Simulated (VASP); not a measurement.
Runs of VASP 6.6.1 on Ge3P5. The structure is that of space group Pm-3m (No. 221), or close to it. The cells are those of the table. 

```tsv
task	cell	k mesh	cutoff (eV)	smearing	gap on the mesh (eV)	pressure (GPa)	relaxed volume (Å³/atom)
single point	a = 5.122 Å, 8 atoms	6 × 6 × 6	520	gaussian 0.1 eV	none	(a)	-
single point	a = 5.153 Å, 8 atoms	3 × 3 × 3	520	gaussian 0.2 eV	none	-0.4	-
relaxation of cell and atoms	relaxed from a = 5.529 Å, 8 atoms	3 × 3 × 3	500	gaussian 0.2 eV	none	0.0	17.03
relaxation of cell and atoms	relaxed from a = 5.320 Å, 8 atoms	3 × 3 × 3	600	gaussian 0.2 eV	none	0.1	17.03
single point	a = 5.122 Å, 8 atoms	4 × 4 × 4	520	gaussian 0.2 eV	none	-0.8	-
```

Alike in all rows: level PBE; potentials or basis VASP PAW PBE potentials, release 64 (Ge_d, P); no spin polarisation.

Q: Fill in the values left out.

A: (a) -0.1.

Caveats: some runs use coarse meshes; an odd number of electrons without spin polarisation forces a metal; a magnetic or distorted state may lie lower; the volume moved by over 15 % at a fixed basis, so the end points are rough (at least some runs).

A k mesh can miss the band edges, and the runs leave out spin-orbit coupling on Ge.

A gap of «none» marks levels without a gap at the run's occupations.

Wall times with 8 atoms in the input: PBE single point (3 runs), 15 to 48 s each; PBE cell relaxation (2 runs), 51 s to 1.7 min each. They ran on one MPI rank of Intel Xeon 6975P-C (Granite Rapids) or Intel Xeon 8481C. Launch command: `mpirun -np 1 vasp_std > vasp.out`. This isn't a like-for-like benchmark. The hosts were shared with other jobs.
